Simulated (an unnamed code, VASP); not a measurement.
## One calculation of Rh, two programs

Contents of INCAR:

```
PREC     = Accurate       # precision mode
ENCUT    = 520            # plane-wave cutoff, eV
EDIFF    = 1E-6           # SCF threshold, eV
ISMEAR   = -1             # smearing method
SIGMA    = 0.05           # smearing width, eV
LREAL    = F              # projectors in reciprocal space
LASPH    = T              # aspherical terms in the spheres
NELM     = 80             # most SCF steps
ALGO     = Normal         # electronic algorithm
ISIF     = 2              # what is computed and relaxed
LWAVE    = F              # write WAVECAR
LCHARG   = T              # write CHGCAR
GGA      = CA             # functional
LELF     = T              # ELF
LVHAR    = T            
NBANDS   = 46             # bands
```

Contents of KPOINTS:

```
regular mesh
0
Gamma
  14 14 1
```

POSCAR

```
Rh
1.0
    2.6543947809      0.0000000000      0.0000000000
    0.0000000000      2.6543947809      0.0000000000
    0.0000000000      0.0000000000     23.5078000000
Rh
5
Direct
    0.0000000000      0.0000000000      0.3434456330
    0.5000000000      0.5000000000      0.4195750348
    0.0000000000      0.0000000000      0.5000000001
    0.5000000000      0.5000000000      0.5804249653
    0.0000000000      0.0000000000      0.6565543668
```

Input for the unnamed code:

```yaml
crystal:
  lattice:
    - [2.6543947809, 0.0, 0.0]
    - [0.0, 2.6543947809, 0.0]
    - [0.0, 0.0, 23.5078]
  atoms:
    - { symbol: Rh, position: [0.0, 0.0, 0.343445633] }
    - { symbol: Rh, position: [0.5, 0.5, 0.4195750348] }
    - { symbol: Rh, position: [0.0, 0.0, 0.5000000001] }
    - { symbol: Rh, position: [0.5, 0.5, 0.5804249653] }
    - { symbol: Rh, position: [0.0, 0.0, 0.6565543668] }
kpoints:
  mp_grid: { grid: [14, 14, 1] }
scf:
  occupations: { method: fermi_dirac, width: 0.05 }
hamiltonian:
  xc: lda
  pseudopotentials: { kind: paw }
output:
  forces: true
  stress: true
  eigenvalues: true
  core_levels:
    shells: { Rh: ["3d"] }
    counted_from: fermi_level
    add_spin: false
  write_density: true
  write_potential: true
  elf: true
  volumetric_format: npy
```

Alike in both runs: task single point; functional LDA; k mesh 14 × 14 × 1; occupations fermi-dirac, width 0.05 eV; no spin polarisation.

```csv
,VASP,unnamed code
version,VASP 6.6.1,unnamed code
potentials or method,"VASP PAW LDA potentials, release 64 (Rh_pv)","PAW with the unnamed code's default frozen-core files, scalar-relativistic"
plane-wave cutoff (eV),520,420
valence electrons in the cell,75,85
```

|  | VASP | unnamed code | unnamed code less VASP |
| --- | --- | --- | --- |
| rms of the force components (eV/Å) | 0.018 | 0.004 | -0.0146 |

LDA's correlation is that of Perdew and Zunger in VASP and of Perdew and Wang (1992) in the unnamed code. Atom by atom the forces differ by 0.020 eV/Å (rms over components). VASP's potentials hold 75 valence electrons a cell and the unnamed code's 85, so a difference there can come from the potentials and not from the codes. The unnamed code's warnings: xc potential rough in thin density.

Cost of the runs:

- unnamed code: 30 s of wall time on 2 threads of an Intel Xeon 6975P-C (Granite Rapids), started by `dft run input.yaml --threads 2 --pin off --max-ram 4096MiB --backend cpu --events-out ev --progress --plain --runs-dir out`.

Each time is that of a single run on a shared host, so it is rough. A run may also have computed things that aren't shown. The unnamed code was a development build. These times show the scale of the cost.
